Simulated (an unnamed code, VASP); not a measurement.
## Two plane-wave programs on BeTe

```xyz
2
Lattice="0.1052 2.8207 2.8207 2.8207 0.1052 2.8207 2.8207 2.8207 0.1052" Properties=species:S:1:pos:R:3 pbc="T T T"
Be    0.0133    0.0133    0.0133
Te    1.4233    1.4233    1.4233
```

Change from the starting cell: epitaxial_111 strain -4.0%.

Alike in both runs: task single point; functional r2SCAN; k mesh 8 × 8 × 8; no spin polarisation.

|  | VASP | unnamed code |
| --- | --- | --- |
| version | VASP 6.6.1 | unnamed code |
| potentials or method | VASP PAW PBE potentials, release 64 (Be, Te) | plane waves, PAW |
| plane-wave cutoff (eV) | 520 | 500 |
| occupations | gaussian, width 0.01 eV | fixed |
| valence electrons in the cell | 8 | 18 |

```tsv
	VASP	unnamed code	unnamed code less VASP
gap on the k mesh at the Fermi level (eV)	1.91	1.92	+0.010
pressure (GPa)	4.8	4.5	-0.23
traceless stress, the component that is largest in VASP (GPa)	-2.27	-2.27	+0.005
rms of the force components (eV/Å)	0.004	0.000	-0.0034
```

VASP's potentials were made for PBE, not for r2SCAN. Atom by atom the forces differ by 0.003 eV/Å (rms over components). VASP's potentials hold 8 valence electrons a cell and the unnamed code's 18, so a difference there can come from the potentials and not from the codes.

Neither program's run includes spin-orbit coupling.

Time and hardware:

|  | VASP | unnamed code |
| --- | --- | --- |
| wall time | not given | 3.2 s |
| run on | 1 core | 2 threads |
| processor | Intel Xeon Platinum 8559C (Emerald Rapids) | AMD EPYC 7R13 (Zen 3) |
| launch command | `mpirun -np 1 vasp_std > vasp.out` | `dft run input.yaml --threads 2 --pin off --max-ram 18432MiB --backend cpu --events-out ev --progress --plain --runs-dir out` |

Each run was timed once on a shared host, so it is rough. A time includes anything else that the run computed. The unnamed code was a development build.
